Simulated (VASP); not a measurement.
# CuO (C2/c) in VASP: single point with PBE

Aim: the single point of CuO with PBE.

Program: VASP 6.6.1. These are calculated values, not measurements. Logs are shortened: lines on timing, memory, paths and dates and some standing lists are left out, and cuts for length are marked.

## Step 1: The cell of the first run

It takes space group C2/c (No. 15, monoclinic). Conventional cell: a = 4.684 Å, b = 3.423 Å, c = 5.129 Å, α = 90.00°, β = 99.54°, γ = 90.00°. Within 2.6 Å of Cu (site symmetry -1) lie 4 O at 1.95 to 1.96 Å. Within 3.0 Å of O (site symmetry 2) lie 6 Cu at 1.95 to 2.78 Å and 6 O at 2.62 to 2.90 Å.

## Step 2: Single point, PBE

The input, INCAR:

```
SYSTEM = CuO
ALGO     = Normal         ! electronic algorithm
EDIFF    = 1E-6           ! SCF threshold, eV
ENCUT    = 600            ! plane-wave cutoff, eV
GGA      = PE             ! functional
GGA_COMPAT= .False.      
ISIF     = 2              ! what is computed and relaxed
ISMEAR   = 1              ! smearing method
LASPH    = .True.         ! aspherical terms in the spheres
LCHARG   = .False.        ! write CHGCAR
LREAL    = .False.        ! projectors in reciprocal space
LWAVE    = .False.        ! write WAVECAR
NBANDS   = 25             ! bands
NELM     = 120            ! most SCF steps
PREC     = Accurate       ! precision mode
SIGMA    = 0.1            ! smearing width, eV
```

The input, KPOINTS:

```
k-points
0
Gamma
  4 4 2
  0 0 0
```

The input, POSCAR:

```
CuO
1.0
    2.3418500000     -1.7113000000      0.0000000000
    2.3418500000      1.7113000000      0.0000000000
   -0.8500274300      0.0000000000      5.0578693900
Cu O
2 2
Direct
    0.0000000000      0.5000000000      0.0000000000
    0.5000000012      0.0000000012      0.5000000010
    0.5815999996      0.4183999996      0.2500000005
    0.4184000008      0.5816000008      0.7500000015
```

Potentials or basis: VASP PAW PBE potentials, release 64 (Cu, O).

The run is started by

```sh
cat potpaw_PBE.64/Cu/POTCAR potpaw_PBE.64/O/POTCAR > POTCAR
mpirun -np 1 vasp_std > vasp.out
```

OUTCAR:

```text
SYSTEM = CuO
   EDIFF = 1E-6
   ENCUT = 600
   GGA = PE
   ISIF = 2
   ISMEAR = 1
   LASPH = .True.
   LREAL = .False.
   NELM = 120
   PREC = Accurate

 ion  position               nearest neighbor table
   1  0.000  0.500  0.000-   4 1.95   3 1.95   4 1.96   3 1.96
   2  0.500  0.000  0.500-   4 1.95   3 1.95   3 1.96   4 1.96
   3  0.582  0.418  0.250-   1 1.95   2 1.95   2 1.96   1 1.96
   4  0.418  0.582  0.750-   1 1.95   2 1.95   1 1.96   2 1.96

  LATTYP: Found a base centered monoclinic cell.
 ALAT       =     4.6837000000
 B/A-ratio  =     0.7307470589
 C/A-ratio  =     1.0950317048
 COS(beta)  =    -0.1657361236

  Lattice vectors:

 A1 = (   2.3418500000,  -1.7113000000,   0.0000000000)
 A2 = (   2.3418500000,   1.7113000000,   0.0000000000)
 A3 = (  -0.8500274300,   0.0000000000,   5.0578693900)

Analysis of symmetry for initial positions (statically):
=====================================================================
 Subroutine PRICEL returns:
 Original cell was already a primitive cell.

 Routine SETGRP: Setting up the symmetry group for a
 base centered monoclinic supercell.

 Subroutine GETGRP returns: Found  4 space group operations
 (whereof  2 operations were pure point group operations)
 out of a pool of  4 trial point group operations.

The static configuration has the point symmetry S_2 .
 The point group associated with its full space group is C_2h.

Analysis of symmetry for dynamics (positions and initial velocities):
=====================================================================
 Subroutine PRICEL returns:
 Original cell was already a primitive cell.

 Routine SETGRP: Setting up the symmetry group for a
 base centered monoclinic supercell.

 Subroutine GETGRP returns: Found  4 space group operations
 (whereof  2 operations were pure point group operations)
 out of a pool of  4 trial point group operations.

The dynamic configuration has the point symmetry S_2 .
 The point group associated with its full space group is C_2h.

 Subroutine INISYM returns: Found  4 space group operations
 (whereof  2 operations are pure point group operations),
 and found     1 'primitive' translations

----------------------------------------------------------------------------------------

                                     Primitive cell

  volume of cell :      40.5399

  direct lattice vectors                    reciprocal lattice vectors
     2.341850000 -1.711300000  0.000000000     0.213506416 -0.292175539  0.035881968
     2.341850000  1.711300000  0.000000000     0.213506416  0.292175539  0.035881968
    -0.850027430  0.000000000  5.057869390     0.000000000  0.000000000  0.197711709

  length of vectors
     2.900484289  2.900484289  5.128799996     0.363646877  0.363646877  0.197711709

  position of ions in fractional coordinates (direct lattice)
     0.000000000  0.500000000  0.000000000
     0.500000001  0.000000001  0.500000001
     0.581600000  0.418400000  0.250000001
     0.418400001  0.581600001  0.750000001

  ion indices of the primitive-cell ions
   primitive index   ion index
                 1           1
                 2           2
                 3           3
                 4           4

----------------------------------------------------------------------------------------

 KPOINTS: k-points

Automatic generation of k-mesh.
 Grid dimensions read from file:
 generate k-points for:    4    4    2

 Generating k-lattice:

  Cartesian coordinates                     Fractional coordinates (reciprocal lattice)
     0.053376604 -0.073043885  0.008970492     0.250000000  0.000000000  0.000000000
     0.053376604  0.073043885  0.008970492     0.000000000  0.250000000  0.000000000
     0.000000000  0.000000000  0.098855854     0.000000000  0.000000000  0.500000000

  Length of vectors
     0.090911719  0.090911719  0.098855854

  Shift w.r.t. Gamma in fractional coordinates (k-lattice)
     0.000000000  0.000000000  0.000000000

 Subroutine IBZKPT returns following result:
 ===========================================

 Found     14 irreducible k-points:

 Following reciprocal coordinates:
            Coordinates               Weight
  0.000000  0.000000  0.000000      1.000000
  0.250000 -0.000000 -0.000000      4.000000
  0.500000 -0.000000 -0.000000      2.000000
  0.250000  0.250000 -0.000000      2.000000
  0.500000  0.250000  0.000000      4.000000
 -0.250000  0.250000  0.000000      2.000000
  0.500000  0.500000 -0.000000      1.000000
  0.000000  0.000000  0.500000      1.000000
  0.250000 -0.000000  0.500000      4.000000
  0.500000 -0.000000  0.500000      2.000000
  0.250000  0.250000  0.500000      2.000000
  0.500000  0.250000  0.500000      4.000000
 -0.250000  0.250000  0.500000      2.000000
  0.500000  0.500000  0.500000      1.000000
   k-points           NKPTS =     14   k-points in BZ     NKDIM =     14   number of bands    NBANDS=     25
   number of dos      NEDOS =    301   number of ions     NIONS =      4
   total plane-waves  NPLWV =  24192
   dimension x,y,z NGX =    24 NGY =   24 NGZ =   42
   dimension x,y,z NGXF=    48 NGYF=   48 NGZF=   84
   ions per type =               2   2
   NGX,Y,Z   is equivalent  to a cutoff of  13.76, 13.76, 13.61 a.u.
   NGXF,Y,Z  is equivalent  to a cutoff of  27.51, 27.51, 27.23 a.u.
 SYSTEM =  CuO
   PREC   = accura    normal or accurate (medium, high low for compatibility)
   ISTART =      0    job   : 0-new  1-cont  2-samecut
   ICHARG =      2    charge: 1-file 2-atom 10-const
   ISPIN  =      1    spin polarized calculation?
   LNONCOLLINEAR =      F non collinear calculations
   LSORBIT =      F    spin-orbit coupling
   LASPH  =      T    aspherical Exc in radial PAW
   ENCUT  =  600.0 eV  44.10 Ry    6.64 a.u.   5.79  5.79 10.24*2*pi/ulx,y,z
   NELM   =    120;   NELMIN=  2; NELMDL= -5     # of ELM steps
   EDIFF  = 0.1E-05   stopping-criterion for ELM
   LREAL  =      F    real-space projection
   EDIFFG = 0.1E-04   stopping-criterion for IOM
   NSW    =      0    number of steps for IOM
   IBRION =     -1    ionic relax: 0-MD 1-quasi-New 2-CG
   NFREE  =      0    steps in history (QN), initial steepest desc. (CG)
   ISIF   =      2    stress and relaxation
   ISYM   =      2    0-nonsym 1-usesym 2-fastsym
   POTIM  = 0.5000    time-step for ionic-motion
   TEBEG  =    0.0;   TEEND  =   0.0 temperature during run
   PSTRESS=    0.0 pullay stress
   NELECT =      34.0000    total number of electrons
   NUPDOWN=      -1.0000    fix difference up-down
   EMIN   =  10.00;   EMAX   =-10.00  energy-range for DOS
   EFERMI =   0.00;   METHOD = LEGACY
   ISMEAR =     1;   SIGMA  =   0.10  broadening in eV -4-tet -1-fermi 0-gaus
   EFERMI_NEDOS =   21; number of points for ismear=-14 and -15
   IALGO  =     38    algorithm
   IMIX   =      4    mixing-type and parameters
     AMIX     =   0.40;   BMIX     =  1.00
     AMIX_MAG =   1.60;   BMIX_MAG =  1.00
  volume/ion in A,a.u.               =      10.13        68.39
  Fermi-wavevector in a.u.,A,eV,Ry     =   1.543856  2.917465 32.429379  2.383492
  Thomas-Fermi vector in A             =   2.649460
   LORBIT       =      0    0 simple, 1 ext, 2 COOP (PROOUT), +10 PAW based schemes
   GGA     = PE    functional components
   LHFCALC =     F    Hartree Fock is set to
   AEXX    =    0.0000 exact exchange contribution
   IVDW    =     0    specifies the selected vdW correction
   LEPSILON=     F    determine dielectric tensor
   LRPA    =     F    only Hartree local field effects (RPA)
 non-spin polarized calculation
 Methfessel and Paxton  Order N= 1 SIGMA  =   0.10
  energy-cutoff  :      600.00
  volume of cell :       40.54
 maximum number of plane-waves:      1364
   NGX = 11   NGY = 11   NGZ = 21

 number of electron      33.9999983 magnetization

 Free energy of the ion-electron system (eV)
  ---------------------------------------------------
  ext. energy  EPLUGINS =         0.00000000
  ---------------------------------------------------
  free energy    TOTEN  =       -19.56174197 eV

  energy without entropy =      -19.55992779  energy(sigma->0) =      -19.56113724

 E-fermi :   5.6988     XC(G=0): -11.9156

 val. band max:        5.6334203830   @ k =   0.5000  -0.0000   0.5000
 cond. band min:       5.7120643906   @ k =   0.2500   0.2500   0.5000
 fundamental gap:      0.0786440076
 Fermi energy:         5.6987898352

 k-point     1 :       0.0000    0.0000    0.0000
  band No.  band energies     occupation
      1     -14.2250      2.00000
      2     -12.9003      2.00000
      3      -2.4377      2.00000
      4       0.1573      2.00000
      5       0.5519      2.00000
      6       2.4060      2.00000
[... 17 lines left out ...]
     24      22.1227      0.00000
     25      22.4497      0.00000

 k-point     2 :       0.2500   -0.0000   -0.0000
  band No.  band energies     occupation
      1     -13.8565      2.00000
      2     -12.7857      2.00000
      3      -1.8470      2.00000
      4      -0.0742      2.00000
      5       0.0441      2.00000
      6       0.5281      2.00000
[... 17 lines left out ...]
     24      20.2285      0.00000
     25      21.9834      0.00000

 k-point     3 :       0.5000   -0.0000   -0.0000
  band No.  band energies     occupation
      1     -13.4401      2.00000
      2     -12.6691      2.00000
      3      -1.5271      2.00000
      4      -1.2404      2.00000
      5      -0.0260      2.00000
      6       0.5524      2.00000
[... 272 lines left out ...]
 k-point    13 :      -0.2500    0.2500    0.5000
  band No.  band energies     occupation
      1     -13.0878      2.00000
      2     -13.0878      2.00000
      3      -0.6323      2.00000
      4      -0.6323      2.00000
      5      -0.0020      2.00000
      6      -0.0020      2.00000
[... 17 lines left out ...]
     24      18.0248      0.00000
     25      20.6154      0.00000

 k-point    14 :       0.5000    0.5000    0.5000
  band No.  band energies     occupation
      1     -12.7768      2.00000
      2     -12.7768      2.00000
      3      -0.8459      2.00000
      4      -0.8459      2.00000
      5       0.1111      2.00000
      6       0.1111      2.00000
[... 17 lines left out ...]
     24      18.6544      0.00000
     25      21.6925      0.00000

------------------------ aborting loop because EDIFF is reached ----------------------------------------

  FORCE on cell =-STRESS in cart. coord.  units (eV):
  Direction    XX          YY          ZZ          XY          YZ          ZX
  --------------------------------------------------------------------------------------
  -------------------------------------------------------------------------------------
  Total        1.4959332      1.7695327      1.3428647      0.0000000      0.0000000     -0.2005756
  in kB       59.1207527     69.9336736     53.0713356      0.0000000      0.0000000     -7.9269440
  external PRESSURE =      60.7085873 kB  Pullay stress =       0.0000000 kB

 VOLUME and BASIS-vectors are now :
 -----------------------------------------------------------------------------
  energy-cutoff  :      600.00
  volume of cell :       40.54
      direct lattice vectors                 reciprocal lattice vectors
     2.341850000 -1.711300000  0.000000000     0.213506416 -0.292175539  0.035881968
     2.341850000  1.711300000  0.000000000     0.213506416  0.292175539  0.035881968
    -0.850027430  0.000000000  5.057869390     0.000000000  0.000000000  0.197711709

 POSITION                                       TOTAL-FORCE (eV/Angst)
 -----------------------------------------------------------------------------------
      1.17092      0.85565      0.00000        -0.000000      0.000000      0.000000
      0.74591     -0.85565      2.52893        -0.000000      0.000000      0.000000
      2.12934     -0.27928      1.26447        -0.000000      0.217026      0.000000
      1.70433      0.27928      3.79340         0.000000     -0.217026     -0.000000
 -----------------------------------------------------------------------------------
    total drift:                               -0.000001     -0.000002     -0.000011

  FREE ENERGIE OF THE ION-ELECTRON SYSTEM (eV)
  ---------------------------------------------------
  free  energy   TOTEN  =       -19.5617419681 eV

  energy  without entropy=      -19.5599277886  energy(sigma->0) =      -19.56113724
```

Run time: 12 s. Hardware: 1 thread of Intel Xeon 8481C, shared host; peak memory 0.16 GiB.

Results:

| Quantity | Value |
| --- | --- |
| Free energy | -19.5617 eV |
| Pressure | 6.1 GPa |
| Largest force | 0.217 eV/Å |
| Band gap on the k mesh | zero (bands 17 and 18 overlap by 0.68 eV) |

Forces in eV/Å, atoms in the order of the input:
```
Cu   0.000  0.000  0.000
Cu   0.000  0.000  0.000
O    0.000  0.217  0.000
O    0.000 -0.217  0.000
```

Stress tensor (GPa, compression positive):
```
 5.91  0.00 -0.79
 0.00  6.99  0.00
-0.79  0.00  5.31
```

Caveat: the k points lie up to 0.62 Å⁻¹ apart, too coarse for converged energies and pressures of a metal; semilocal functionals often make such compounds metallic where correlation or magnetic order opens a gap, which also shifts bond lengths.

The gap in the log of VASP goes by the Fermi energy; the results here count the filled bands.